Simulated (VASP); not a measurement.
Write the native input for VASP 6.6.1 that does the following.

```yaml
Task: single point
Functional: PBE
Potentials_or_basis: VASP PAW PBE potentials, release 64 (Ta_pv, Nb_sv, O)
Cutoff: 520 eV
k_mesh: 6 × 6 × 4
Occupations: gaussian, width 0.1 eV
Spin: no spin polarisation
Dipole_correction: no
Further_INCAR_settings: ALGO = Normal; EDIFF = 1e-06; NBANDS = 22
```

The structure of TaNbO lies in POSCAR:

```
TaNbO
1.0
    2.7718701132      0.0088800349      0.1345713016
   -0.0185601500      3.4081344362      0.1503795386
   -0.2106123700     -0.2080807959      4.3383524357
Ta Nb O
1 1 1
Direct
    0.0000000000      0.0000000000      0.0000000000
    0.5000000000      0.5000000000      0.5000000000
    0.0000000000      0.0000000000      0.5000000000
```

These files were run (other wordings do the same):

INCAR

```
PREC     = Accurate       # precision mode
ENCUT    = 520            # plane-wave cutoff, eV
EDIFF    = 1E-6           # SCF threshold, eV
ISMEAR   = 0              # smearing method
SIGMA    = 0.1            # smearing width, eV
LREAL    = F              # projectors in reciprocal space
LASPH    = T              # aspherical terms in the spheres
NELM     = 100            # most SCF steps
ALGO     = Normal         # electronic algorithm
ISIF     = 2              # what is computed and relaxed
LWAVE    = F              # write WAVECAR
LCHARG   = T              # write CHGCAR
GGA      = PE             # functional
LELF     = T              # ELF
LVHAR    = T            
NBANDS   = 22             # bands
```

KPOINTS

```
Automatic mesh
0
Gamma
  6 6 4
```

Potentials or basis: VASP PAW PBE potentials, release 64 (Ta_pv, Nb_sv, O).

Command:

```console
$ cat potpaw_PBE.64/Ta_pv/POTCAR potpaw_PBE.64/Nb_sv/POTCAR potpaw_PBE.64/O/POTCAR > POTCAR
$ mpirun -np 1 vasp_std > vasp.out
```

It gave:

* Pressure: 0.1 GPa
* Band gap on the k mesh: zero (band 15 reaches 11.12 eV, above the bottom of band 16 at 8.96 eV)

Caveat: the k points lie up to 0.38 Å⁻¹ apart; spin-orbit coupling is left out, which moves the levels of the heavy elements.

Wall time 46 s on 1 thread of Intel Xeon 6975P-C, with other jobs on the host, peak memory 0.21 GiB.
